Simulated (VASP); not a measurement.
# Cu (I4/mmm) in VASP: further runs

Cu is run at these levels: r2SCAN; tasks: single point.

All numbers are computed with VASP 6.6.1; they aren't measurements. Logs are shortened: lines on timing, memory, paths and dates and some standing lists are left out, and cuts for length are marked.

## (1) The cell of the first run

It takes space group I4/mmm (No. 139, tetragonal). The conventional cell has a = 2.601 Å, b = 2.601 Å, c = 3.362 Å, α = 90.00°, β = 90.00°, γ = 90.00°. Within 3.4 Å of Cu (site symmetry 4/mmm) lie 14 Cu at 2.49 to 3.36 Å.

## (2) Single point, r2SCAN (uniaxial strain along c: -6.0 %, then relaxed in part)

Contents of POSCAR:

```
Cu
1.0
    1.8389131117      1.8389131117      0.0000000000
   -1.8389131117      1.8389131117      0.0000000000
    0.0000000000      0.0000000000      3.3620624972
Cu
2
Direct
    0.0000000000      0.0000000000      0.0000000000
    0.5000000000      0.5000000000      0.5000000000
```

Contents of INCAR.step1:

```
PREC     = Accurate       # precision mode
ENCUT    = 520            # plane-wave cutoff, eV
ISMEAR   = 0              # smearing method
SIGMA    = 0.1            # smearing width, eV
LREAL    = False          # projectors in reciprocal space
LASPH    = True           # aspherical terms in the spheres
NELM     = 80             # most SCF steps
NBANDS   = 18             # bands
GGA      = PE             # functional
ALGO     = Normal         # electronic algorithm
EDIFF    = 1E-4           # SCF threshold, eV
LWAVE    = True           # write WAVECAR
LCHARG   = False          # write CHGCAR
```

Contents of INCAR.step2:

```
PREC     = Accurate       # precision mode
ENCUT    = 520            # plane-wave cutoff, eV
EDIFF    = 1E-6           # SCF threshold, eV
ISMEAR   = 0              # smearing method
SIGMA    = 0.1            # smearing width, eV
LREAL    = False          # projectors in reciprocal space
LASPH    = True           # aspherical terms in the spheres
NELM     = 80             # most SCF steps
ALGO     = Normal         # electronic algorithm
ISIF     = 2              # what is computed and relaxed
LWAVE    = False          # write WAVECAR
LCHARG   = True           # write CHGCAR
METAGGA  = R2SCAN         # meta-GGA
LMIXTAU  = True         
LELF     = True           # ELF
LVHAR    = True         
NBANDS   = 18             # bands
ISTART   = 1
```

Contents of KPOINTS:

```
Automatic mesh
0
Gamma
  20 20 14
```

Potentials or basis: VASP PAW PBE potentials, release 64 (Cu).

On the command line:

```bash
> cat potpaw_PBE.64/Cu/POTCAR > POTCAR
> cp INCAR.step1 INCAR
> mpirun -np 1 vasp_std > vasp.out
> cp INCAR.step2 INCAR
> mpirun -np 1 vasp_std > vasp.out
```

OUTCAR:

```text
PREC = Accurate
   ENCUT = 520
   EDIFF = 1E-6
   ISMEAR = 0
   LREAL = False
   LASPH = True
   NELM = 80
   ISIF = 2
   METAGGA = R2SCAN
   ISTART = 1

 ion  position               nearest neighbor table
   1  0.000  0.000  0.000-   2 2.49   2 2.49   2 2.49   2 2.49   2 2.49   2 2.49   2 2.49   2 2.49

   2  0.500  0.500  0.500-   1 2.49   1 2.49   1 2.49   1 2.49   1 2.49   1 2.49   1 2.49   1 2.49

  LATTYP: Found a simple tetragonal cell.
 ALAT       =     2.6006158626
 C/A-ratio  =     1.2927947359

  Lattice vectors:

 A1 = (   1.8389131117,   1.8389131117,   0.0000000000)
 A2 = (  -1.8389131117,   1.8389131117,   0.0000000000)
 A3 = (   0.0000000000,   0.0000000000,   3.3620624972)

Analysis of symmetry for initial positions (statically):
=====================================================================
 Subroutine PRICEL returns following result:

  LATTYP: Found a body centered tetragonal cell.
 ALAT       =     2.6006158626
 C/A-ratio  =     1.2927947359

  Lattice vectors:

 A1 = (   0.0000000000,  -1.8389131117,  -1.6810312486)
 A2 = (   0.0000000000,   1.8389131117,  -1.6810312486)
 A3 = (   1.8389131117,   0.0000000000,   1.6810312486)

   2 primitive cells build up your supercell.

 Routine SETGRP: Setting up the symmetry group for a
 simple tetragonal supercell.

 Subroutine GETGRP returns: Found 16 space group operations
 (whereof 16 operations were pure point group operations)
 out of a pool of 16 trial point group operations.

The static configuration has the point symmetry D_4h.

Analysis of symmetry for dynamics (positions and initial velocities):
=====================================================================
 Subroutine PRICEL returns following result:

  LATTYP: Found a body centered tetragonal cell.
 ALAT       =     2.6006158626
 C/A-ratio  =     1.2927947359

  Lattice vectors:

 A1 = (   0.0000000000,  -1.8389131117,  -1.6810312486)
 A2 = (   0.0000000000,   1.8389131117,  -1.6810312486)
 A3 = (   1.8389131117,   0.0000000000,   1.6810312486)

   2 primitive cells build up your supercell.

 Routine SETGRP: Setting up the symmetry group for a
 simple tetragonal supercell.

 Subroutine GETGRP returns: Found 16 space group operations
 (whereof 16 operations were pure point group operations)
 out of a pool of 16 trial point group operations.

The dynamic configuration has the point symmetry D_4h.

 Subroutine INISYM returns: Found 16 space group operations
 (whereof 16 operations are pure point group operations),
 and found     2 'primitive' translations

----------------------------------------------------------------------------------------

                                     Primitive cell

  volume of cell :      11.3692

  direct lattice vectors                    reciprocal lattice vectors
     0.000000000 -1.838913112 -1.681031249     0.271899742 -0.271899742 -0.297436470
     0.000000000  1.838913112 -1.681031249     0.271899742  0.271899742 -0.297436470
     1.838913112  0.000000000  1.681031249     0.543799483  0.000000000  0.000000000

  length of vectors
     2.491478977  2.491478977  2.491478977     0.486135159  0.486135159  0.543799483

  position of ions in fractional coordinates (direct lattice)
     0.000000000  0.000000000  0.000000000

  ion indices of the primitive-cell ions
   primitive index   ion index
                 1           1

----------------------------------------------------------------------------------------

 KPOINTS: Automatic mesh

Automatic generation of k-mesh.
 Grid dimensions read from file:
 generate k-points for:   20   20   14

 Generating k-lattice:

  Cartesian coordinates                     Fractional coordinates (reciprocal lattice)
     0.013594987  0.013594987  0.000000000     0.050000000  0.000000000  0.000000000
    -0.013594987  0.013594987  0.000000000     0.000000000  0.050000000  0.000000000
     0.000000000  0.000000000  0.021245462     0.000000000  0.000000000  0.071428571

  Length of vectors
     0.019226215  0.019226215  0.021245462

  Shift w.r.t. Gamma in fractional coordinates (k-lattice)
     0.000000000  0.000000000  0.000000000

 Subroutine IBZKPT returns following result:
 ===========================================

 Found    528 irreducible k-points:

 Following reciprocal coordinates:
            Coordinates               Weight
  0.000000  0.000000  0.000000      1.000000
  0.050000  0.000000  0.000000      4.000000
  0.100000  0.000000  0.000000      4.000000
  0.150000  0.000000  0.000000      4.000000
  0.200000  0.000000  0.000000      4.000000
  0.250000  0.000000  0.000000      4.000000
[... 16 lines left out ...]
  0.150000  0.100000  0.000000      8.000000
  0.200000  0.100000  0.000000      8.000000
 [... further k-points ...]
   k-points           NKPTS =    528   k-points in BZ     NKDIM =    528   number of bands    NBANDS=     18
   number of dos      NEDOS =    301   number of ions     NIONS =      2
   total plane-waves  NPLWV =  11200
   dimension x,y,z NGX =    20 NGY =   20 NGZ =   28
   dimension x,y,z NGXF=    40 NGYF=   40 NGZF=   56
   ions per type =               2
   NGX,Y,Z   is equivalent  to a cutoff of  12.79, 12.79, 13.85 a.u.
   NGXF,Y,Z  is equivalent  to a cutoff of  25.57, 25.57, 27.69 a.u.
 SYSTEM =  unknown system
   PREC   = accura    normal or accurate (medium, high low for compatibility)
   ISTART =      1    job   : 0-new  1-cont  2-samecut
   ICHARG =      0    charge: 1-file 2-atom 10-const
   ISPIN  =      1    spin polarized calculation?
   LNONCOLLINEAR =      F non collinear calculations
   LSORBIT =      F    spin-orbit coupling
   LASPH  =      T    aspherical Exc in radial PAW
   ENCUT  =  520.0 eV  38.22 Ry    6.18 a.u.   4.84  4.84  6.25*2*pi/ulx,y,z
   NELM   =     80;   NELMIN=  2; NELMDL=  0     # of ELM steps
   EDIFF  = 0.1E-05   stopping-criterion for ELM
   LREAL  =      F    real-space projection
   EDIFFG = 0.1E-04   stopping-criterion for IOM
   NSW    =      0    number of steps for IOM
   IBRION =     -1    ionic relax: 0-MD 1-quasi-New 2-CG
   NFREE  =      0    steps in history (QN), initial steepest desc. (CG)
   ISIF   =      2    stress and relaxation
   ISYM   =      2    0-nonsym 1-usesym 2-fastsym
   POTIM  = 0.5000    time-step for ionic-motion
   TEBEG  =    0.0;   TEEND  =   0.0 temperature during run
   PSTRESS=    0.0 pullay stress
   NELECT =      22.0000    total number of electrons
   NUPDOWN=      -1.0000    fix difference up-down
   EMIN   =  10.00;   EMAX   =-10.00  energy-range for DOS
   EFERMI =   0.00;   METHOD = LEGACY
   ISMEAR =     0;   SIGMA  =   0.10  broadening in eV -4-tet -1-fermi 0-gaus
   EFERMI_NEDOS =   21; number of points for ismear=-14 and -15
   IALGO  =     38    algorithm
   IMIX   =      4    mixing-type and parameters
     AMIX     =   0.40;   BMIX     =  1.00
     AMIX_MAG =   1.60;   BMIX_MAG =  1.00
  volume/ion in A,a.u.               =      11.37        76.72
  Fermi-wavevector in a.u.,A,eV,Ry     =   1.619184  3.059815 35.671187  2.621758
  Thomas-Fermi vector in A             =   2.713327
   LORBIT       =      0    0 simple, 1 ext, 2 COOP (PROOUT), +10 PAW based schemes
   METAGGA = R2SCAN    functional components
   LHFCALC =     F    Hartree Fock is set to
   AEXX    =    0.0000 exact exchange contribution
   IVDW    =     0    specifies the selected vdW correction
   LEPSILON=     F    determine dielectric tensor
   LRPA    =     F    only Hartree local field effects (RPA)
 non-spin polarized calculation
 Gauss-broadening in eV      SIGMA  =   0.10
  energy-cutoff  :      520.00
  volume of cell :       22.74
 maximum number of plane-waves:       628
 NGX is ok and might be reduce to    20

 number of electron      21.9999992 magnetization

 Free energy of the ion-electron system (eV)
  ---------------------------------------------------
  ext. energy  EPLUGINS =         0.00000000
  ---------------------------------------------------
  free energy    TOTEN  =       -21.63654573 eV

  energy without entropy =      -21.63362602  energy(sigma->0) =      -21.63508588

 E-fermi :   7.9129     XC(G=0): -14.0038

 val. band max:        7.9054610907   @ k =   0.5000   0.1500   0.2857
 cond. band min:       7.9161450163   @ k =   0.4000   0.2000   0.4286
 fundamental gap:      0.0106839257
 Fermi energy:         7.9129117312

 k-point     1 :       0.0000    0.0000    0.0000
  band No.  band energies     occupation
      1      -2.0980      2.00000
      2       2.6410      2.00000
      3       3.0276      2.00000
      4       4.4891      2.00000
      5       4.4891      2.00000
      6       4.9115      2.00000
[... 10 lines left out ...]
     17      28.3303      0.00000
     18      31.7493      0.00000

 k-point     2 :       0.0500    0.0000    0.0000
  band No.  band energies     occupation
      1      -2.0368      2.00000
      2       2.6674      2.00000
      3       3.0448      2.00000
      4       4.4784      2.00000
      5       4.5009      2.00000
      6       4.9227      2.00000
[... 10 lines left out ...]
     17      28.7355      0.00000
     18      31.5368      0.00000

 k-point     3 :       0.1000    0.0000    0.0000
  band No.  band energies     occupation
      1      -1.8542      2.00000
      2       2.7449      2.00000
      3       3.0947      2.00000
      4       4.4477      2.00000
      5       4.5359      2.00000
      6       4.9530      2.00000
[... 10 lines left out ...]
     17      30.0081      0.00000
     18      30.7499      0.00000

 k-point     4 :       0.1500    0.0000    0.0000
  band No.  band energies     occupation
      1      -1.5531      2.00000
      2       2.8678      2.00000
      3       3.1718      2.00000
      4       4.4010      2.00000
      5       4.5933      2.00000
      6       4.9904      2.00000
[... 375 lines left out ...]
      4       4.3532      2.00000
      5       4.6363      2.00000
      6       5.0026      2.00000
[... 10 lines left out ...]
     17      30.6480      0.00000
     18      30.8787      0.00000

 k-point    23 :       0.1500    0.1000    0.0000
  band No.  band energies     occupation
      1      -1.3152      2.00000
      2       2.9500      2.00000
      3       3.2518      2.00000
      4       4.2851      2.00000
      5       4.7153      2.00000
      6       5.0433      2.00000
[... 10 lines left out ...]
     17      29.6744      0.00000
     18      30.4231      0.00000

 k-point    24 :       0.2000    0.1000    0.0000
  band No.  band energies     occupation
      1      -0.9069      2.00000
      2       3.0918      2.00000
      3       3.3550      2.00000
      4       4.2139      2.00000
      5       4.8078      2.00000
      6       5.0038      2.00000
[... 10 lines left out ...]
     17      28.8165      0.00000
     18      29.3629      0.00000

 [... further k-points ...]

------------------------ aborting loop because EDIFF is reached ----------------------------------------

  FORCE on cell =-STRESS in cart. coord.  units (eV):
  Direction    XX          YY          ZZ          XY          YZ          ZX
  --------------------------------------------------------------------------------------
  -------------------------------------------------------------------------------------
  Total        0.2813390      0.2813390      0.7661328      0.0000000      0.0000000      0.0000000
  in kB       19.8235914     19.8235914     53.9829301      0.0000000      0.0000000      0.0000000
  external PRESSURE =      31.2100376 kB  Pullay stress =       0.0000000 kB

 VOLUME and BASIS-vectors are now :
 -----------------------------------------------------------------------------
  energy-cutoff  :      520.00
  volume of cell :       22.74
      direct lattice vectors                 reciprocal lattice vectors
     1.838913112  1.838913112  0.000000000     0.271899742  0.271899742  0.000000000
    -1.838913112  1.838913112  0.000000000    -0.271899742  0.271899742  0.000000000
     0.000000000  0.000000000  3.362062497     0.000000000  0.000000000  0.297436470

 POSITION                                       TOTAL-FORCE (eV/Angst)
 -----------------------------------------------------------------------------------
      0.00000      0.00000      0.00000         0.000000     -0.000000      0.000000
      0.00000      1.83891      1.68103        -0.000000      0.000000     -0.000000
 -----------------------------------------------------------------------------------
    total drift:                               -0.000000      0.000000      0.000000

  FREE ENERGIE OF THE ION-ELECTRON SYSTEM (eV)
  ---------------------------------------------------
  free  energy   TOTEN  =       -21.6365457342 eV

  energy  without entropy=      -21.6336260239  energy(sigma->0) =      -21.63508588
```

Run time: 5.4 min. Hardware: 1 thread of Intel Xeon Platinum 8488C (Sapphire Rapids), shared host; peak memory 0.28 GiB.

Results:

- Free energy: -21.6365 eV
- Pressure: 3.1 GPa
- Band gap on the k mesh: zero (bands 11 and 12 overlap by 8.80 eV)

Stress tensor (GPa, compression positive):
```
1.98 0.00 0.00
0.00 1.98 0.00
0.00 0.00 5.40
```

Levels at points of the mesh, in eV from the Fermi level:
```
           k point  band 8  band 9  band 10  band 11  band 12  band 13  band 14  band 15
(0.00, 0.00, 0.00)   -2.25   -1.84    -1.63    -1.63     3.04     9.36    12.57    12.57
(0.50, 0.00, 0.00)   -2.85   -2.49    -2.49    -0.65    -0.65    11.33    11.33    13.05
(0.50, 0.50, 0.00)   -1.81   -1.54    -1.54     0.85     0.85     6.87     6.87    14.89
(0.00, 0.00, 0.50)   -2.70   -2.61    -2.61    -2.26    -2.26    17.42    17.42    17.42
(0.50, 0.00, 0.50)   -1.92   -1.71    -1.71    -1.17    -1.17     4.17     4.17    21.30
(0.50, 0.50, 0.50)   -2.43   -1.81    -1.81     6.54     6.54     6.54     6.54     8.20
```

Caveat: the cell differs from its parent crystal (uniaxial strain along c: -6.0 %, then relaxed in part); the cell stands under pressure; the PAW data sets were made with another functional, which shifts forces and pressure a little.

(Part 1 of 2 ends here.)
